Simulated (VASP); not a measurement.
A run of VASP 6.6.1 is set up as follows.

File INCAR:

```
SYSTEM = Ba3Si
PREC     = Accurate       ! precision mode
ENCUT    = 520            ! plane-wave cutoff, eV
EDIFF    = 1E-6           ! SCF threshold, eV
ISMEAR   = 0              ! smearing method
SIGMA    = 0.05           ! smearing width, eV
LREAL    = .FALSE.        ! projectors in reciprocal space
LASPH    = .TRUE.         ! aspherical terms in the spheres
NELM     = 150            ! most SCF steps
ALGO     = Normal         ! electronic algorithm
ISIF     = 2              ! what is computed and relaxed
LWAVE    = .FALSE.        ! write WAVECAR
LCHARG   = .FALSE.        ! write CHGCAR
LNONCOLLINEAR= .TRUE.         ! non-collinear magnetism
MAGMOM   = 0 0 0 0 0 0 0 0 0 0 0 0 ! initial moments
LORBIT   = 11             ! projections on sites
LSORBIT  = .TRUE.         ! spin-orbit coupling
GGA_COMPAT= .FALSE.      
LORBMOM  = .TRUE.       
GGA      = PE             ! functional
NBANDS   = 48             ! bands
```

File KPOINTS:

```
regular mesh
0
G
  6 6 6
  0 0 0
```

File POSCAR:

```
Ba3Si
1.0
    5.3833561179      0.0000000000      0.0000000000
    0.0000000000      5.3833561179      0.0000000000
    0.0000000000      0.0000000000      5.3833561179
Ba Si
3 1
Direct
    0.0000000000      0.5000000000      0.5000000000
    0.5000000000      0.5000000000      0.0000000000
    0.5000000000      0.0000000000      0.5000000000
    0.0000000000      0.0000000000      0.0000000000
```

Potentials or basis: VASP PAW PBE potentials, release 64 (Ba_sv, Si).

Run with:

```bash
$ cat potpaw_PBE.64/Ba_sv/POTCAR potpaw_PBE.64/Si/POTCAR > POTCAR
$ mpirun -np 1 vasp_ncl > vasp.out
```

Question: Predict the pressure.

Answer: 0.4 GPa.

Question: Estimate the net moment.

Answer: 0.00 μB per cell.

Moments on the atoms (μB; x, y, z):
```
Ba  0.00 0.00 0.00
Ba  0.00 0.00 0.00
Ba  0.00 0.00 0.00
Si  0.00 0.00 0.00
```

Time and hardware: the PBE single point with spin-orbit coupling behind this (4 atoms in its input) needed 6.5 min (wall time) on one MPI rank of Intel Xeon 8481C. The host was shared with other jobs, which can slow a run.
